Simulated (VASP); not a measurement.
Wanted: the native input for a VASP 6.6.1 run.

- Task: relaxation of cell and atoms
- Functional: PBE
- Potentials or basis: VASP PAW PBE potentials, release 64 (Be, H)
- Cutoff: 600 eV
- k mesh: 30 × 30 × 30
- Occupations: gaussian, width 0.1 eV
- Spin: no spin polarisation
- Dipole correction: no
- Further INCAR settings: ALGO = Normal; EDIFF = 1e-07; IBRION = 2; EDIFFG = -0.01; NSW = 100; ISIF = 3

The structure of BeH2 lies in POSCAR:

```
BeH2
1.0
   -1.0559406534      1.0559406534      4.1855136290
    1.0559406534     -1.0559406534      4.1855136290
    1.0559406534      1.0559406534     -4.1855136290
Be H
1 2
Direct
    0.0000000000      0.0000000000      0.0000000000
    0.6194925868      0.6194925868      0.0000000000
    0.3805074132      0.3805074132      0.0000000000
```

The cell was built from a structure type or drawn by symmetry, and may not be a known phase.

These files were run (other wordings do the same):

INCAR

```
SYSTEM = BeH2
PREC = Accurate
ENCUT = 600
EDIFF = 1E-7
ISMEAR = 0
SIGMA = 0.1
LREAL = .FALSE.
LASPH = .TRUE.
NELM = 100
ALGO = Normal
ISIF = 3
LWAVE = .FALSE.
LCHARG = .FALSE.
GGA = PE
IBRION = 2
NSW = 100
EDIFFG = -0.01
```

KPOINTS

```
regular mesh
0
G
  30 30 30
  0 0 0
```

Potentials or basis: VASP PAW PBE potentials, release 64 (Be, H).

Run with:

```console
$ cat potpaw_PBE.64/Be/POTCAR potpaw_PBE.64/H/POTCAR > POTCAR
$ mpirun -np 1 vasp_std > vasp.out
```

Results of the run:

```json
{"Relaxed volume": "5.95 Å³/atom", "Relaxed cell": "a = 4.260 Å, b = 4.260 Å, c = 4.260 Å, α = 151.23°, β = 151.23°, γ = 41.13°", "Space group after relaxing (to 0.1 Å)": "I4/mmm (No. 139)", "Energy gained by relaxing": "0.7 meV/atom", "Ionic steps": "11", "Pressure after relaxing": "0.0 GPa", "Band gap on the k mesh": "zero (bands 2 and 3 overlap by 2.09 eV)"}
```

It took 49 min on 1 thread of Intel(R) Xeon(R) Platinum 8259CL CPU @ 2.50GHz (Skylake/Cascade Lake), with other jobs on the host, peak memory 0.5 GiB.
